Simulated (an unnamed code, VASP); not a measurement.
## One calculation of BN, two programs

Contents of INCAR:

```
SYSTEM = BN
PREC     = Accurate       ! precision mode
ENCUT    = 520            ! plane-wave cutoff, eV
EDIFF    = 1E-6           ! SCF threshold, eV
ISMEAR   = 0              ! smearing method
SIGMA    = 0.02           ! smearing width, eV
LREAL    = .False.        ! projectors in reciprocal space
LASPH    = .True.         ! aspherical terms in the spheres
NELM     = 60             ! most SCF steps
ALGO     = Normal         ! electronic algorithm
ISIF     = 2              ! what is computed and relaxed
LWAVE    = .False.        ! write WAVECAR
LCHARG   = .False.        ! write CHGCAR
GGA      = PE             ! functional
NBANDS   = 16             ! bands
```

Contents of KPOINTS:

```
regular mesh
0
Gamma
  12 12 4
  0 0 0
```

File POSCAR:

```
BN
1.0
    2.5121811589      0.0000000000      0.0000000000
   -1.2560905794      2.1756127025      0.0000000000
    0.0000000000      0.0000000000      8.3431585514
B N
2 2
Direct
    0.3333333333      0.6666666667      0.2500000000
    0.6666666667      0.3333333333      0.7500000000
    0.3333333333      0.6666666667      0.7500000000
    0.6666666667      0.3333333333      0.2500000000
```

Input for the unnamed code:

```yaml
crystal:
  lattice:
    - [2.5121811618, 0.0, 0.0]
    - [-1.2560905809, 2.175612705, 0.0]
    - [0.0, 0.0, 8.3431614063]
  atoms:
    - { symbol: B, position: [0.3333333333, 0.6666666667, 0.25] }
    - { symbol: B, position: [0.6666666667, 0.3333333333, 0.75] }
    - { symbol: "N", position: [0.3333333333, 0.6666666667, 0.75] }
    - { symbol: "N", position: [0.6666666667, 0.3333333333, 0.25] }
basis:
  ecutwfc: 420
kpoints:
  mp_grid: { grid: [12, 12, 4] }
  band_path: { path: [VBM, CBM], npoints: 2 }
hamiltonian:
  xc: pbe
scf:
  occupations: { method: gaussian, width: 0.02 }
output:
  forces: true
  stress: true
  eigenvalues: true
checkpoint:
  read: start.run
  write: ck
  compress: false
  write_wavefunctions: false
  write_every: 100000
```

Alike in both runs: task single point; functional PBE; k mesh 12 × 12 × 4; occupations gaussian, width 0.02 eV; no spin polarisation.

|  | VASP | unnamed code |
| --- | --- | --- |
| version | VASP 6.6.1 | unnamed code |
| potentials or method | VASP PAW PBE potentials, release 64 (B, N) | scalar-relativistic, plane waves, PAW |
| plane-wave cutoff (eV) | 520 | 420 |
| valence electrons in the cell | 16 | 16 |

The unnamed code gave:

| Property | Result |
| --- | --- |
| gap on the k mesh at the Fermi level (eV) | 4.40 |
| least direct gap on the mesh (eV) | 4.66 |
| pressure (GPa) | 0.0 |
| traceless stress, the component that is largest in VASP (GPa) | 0.04 |

Task: Estimate VASP's values.

Result: gap on the k mesh at the Fermi level (eV): 4.40; least direct gap on the mesh (eV): 4.66; pressure (GPa): 0.1; traceless stress, the component that is largest in VASP (GPa): -0.13.

Time and hardware:

- unnamed code: 3.8 s of wall time on 1 thread of an Arm Neoverse V2, started by `dft run input.yaml --threads 1 --pin off --max-ram 2560MiB --backend cpu --events-out ev --progress --plain --runs-dir out`.

Each time is that of a single run on a shared host, so it is rough. A time includes anything else that the run computed. The unnamed code was a development build.
